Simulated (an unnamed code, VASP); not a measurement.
# KBr: VASP beside the unnamed code

The input POSCAR:

```
KBr
1.0
    3.9762553130     -0.0101394510      0.0000000000
   -0.0101394510      3.9762553130      0.0000000000
    0.0000000000      0.0000000000      3.9762553130
K Br
1 1
Direct
    0.0000000000      0.0000000000      0.0000000000
    0.5000000000      0.5000000000      0.5000000000
```

INCAR.step1

```
PREC     = Accurate       # precision mode
ENCUT    = 520            # plane-wave cutoff, eV
ISMEAR   = 0              # smearing method
SIGMA    = 0.01           # smearing width, eV
LREAL    = F              # projectors in reciprocal space
LASPH    = T              # aspherical terms in the spheres
NELM     = 100            # most SCF steps
NBANDS   = 15             # bands
GGA      = PE             # functional
ALGO     = Normal         # electronic algorithm
EDIFF    = 1E-4           # SCF threshold, eV
LWAVE    = T              # write WAVECAR
LCHARG   = F              # write CHGCAR
```

The input INCAR.step2:

```
PREC     = Accurate       # precision mode
ENCUT    = 520            # plane-wave cutoff, eV
EDIFF    = 1E-6           # SCF threshold, eV
ISMEAR   = 0              # smearing method
SIGMA    = 0.01           # smearing width, eV
LREAL    = F              # projectors in reciprocal space
LASPH    = T              # aspherical terms in the spheres
NELM     = 100            # most SCF steps
ALGO     = Normal         # electronic algorithm
ISIF     = 2              # what is computed and relaxed
LWAVE    = F              # write WAVECAR
LCHARG   = T              # write CHGCAR
METAGGA  = R2SCAN         # meta-GGA
LMIXTAU  = T            
LELF     = T              # ELF
LVHAR    = T            
NBANDS   = 15             # bands
ISTART   = 1
```

Contents of KPOINTS:

```
Automatic mesh
0
Gamma
  6 6 6
```

Input for the unnamed code:

```yaml
crystal:
  lattice:
    - [3.976255313, -0.010139451, 0.0]
    - [-0.010139451, 3.976255313, 0.0]
    - [0.0, 0.0, 3.976255313]
  atoms:
    - { symbol: K, position: [0.0, 0.0, 0.0] }
    - { symbol: Br, position: [0.5, 0.5, 0.5] }
kpoints:
  mp_grid: { grid: [6, 6, 6] }
  band_path:
    path: [[0.0, 0.0, 0.0], [0.0, 0.5, 0.0], [0.5, 0.5, 0.0], [0.5, 0.5, 0.5]]
    npoints: 1
hamiltonian:
  xc: r2scan
scf:
  occupations: { method: fixed }
  n_extra_bands: 4
output:
  forces: true
  stress: true
  eigenvalues: true
```

Change from the starting cell: shear_xy strain -0.5%.

Alike in both runs: task single point; functional r2SCAN; k mesh 6 × 6 × 6; no spin polarisation.

```csv
,VASP,unnamed code
version,VASP 6.6.1,unnamed code
potentials or method,"VASP PAW PBE potentials, release 64 (K_sv, Br)","plane waves, PAW"
plane-wave cutoff (eV),520,500
occupations,"gaussian, width 0.01 eV",fixed
valence electrons in the cell,16,16
```

|  | VASP | unnamed code | unnamed code less VASP |
| --- | --- | --- | --- |
| gap on the k mesh at the Fermi level (eV) | 4.77 | 4.77 | -0.004 |
| pressure (GPa) | 0.0 | 0.0 | +0.01 |

VASP's potentials were made for PBE, not for r2SCAN.

Cost of the runs:

- unnamed code: 3.9 s of wall time on 4 threads of an Arm Neoverse N1, started by `dft run input.yaml --threads 4 --pin off --max-ram 3686MiB --backend cpu --events-out ev --progress --plain --runs-dir out`.

Each run was timed once on a shared host, so it is rough. A time includes anything else that the run computed. The unnamed code was a development build. These times show the scale of the cost.
